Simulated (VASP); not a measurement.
**Fe: single point with PBE**

Fe:

```xyz
2
Lattice="0.0000 1.7955 1.7955 1.7955 0.0000 1.7955 3.5910 3.5910 0.0000" Properties=species:S:1:pos:R:3 pbc="T T T"
Fe    0.0000    0.0000    0.0000
Fe    1.7955    1.7955    0.0000
```

This isn't the form of Fe at room conditions, which is bcc.

```
Program             : VASP 6.6.1
Task                : single point
Functional          : PBE
Potentials or basis : VASP PAW PBE potentials, release 64 (Fe)
Cutoff              : 520 eV
k mesh              : 14 × 14 × 7
Occupations         : fermi-dirac, width 0.1 eV
Spin                : collinear spin, ferromagnetic start
Starting moments    : [4.0, 4.0] μB
```

* Pressure: 4.9 GPa
* Net moment: 4.88 μB per cell
* Site moments: Fe +2.43 μB
* Valence electrons inside the program's atomic spheres: Fe 7.23

Levels at points of the mesh, in eV from the Fermi level:
Spin up:
```tsv
k point	band 7	band 8	band 9	band 10	band 11	band 12	band 13	band 14	band 15	band 16
(0.00, 0.00, 0.00)	-2.37	-1.33	-1.33	-0.35	-0.35	-0.09	6.42	20.77	22.16	24.23
(0.50, 0.00, 0.00)	-0.35	-0.35	-0.09	-0.05	-0.05	2.62	6.42	9.68	14.50	14.50
```
Spin down:
```csv
k point,band 1,band 2,band 3,band 4,band 5,band 6,band 7,band 8,band 9,band 10
"(0.00, 0.00, 0.00)",-8.26,-3.60,-0.16,-0.16,-0.16,-0.13,-0.13,0.06,1.52,1.52
"(0.50, 0.00, 0.00)",-3.60,-3.37,-2.62,-0.13,-0.13,0.06,2.35,2.35,2.47,2.49
```

Wall time 61 s on 1 thread of AMD EPYC 9R45 96-Core Processor (Zen 5), on a shared host, peak memory 0.19 GiB.

Caveat: the cell stands under pressure.
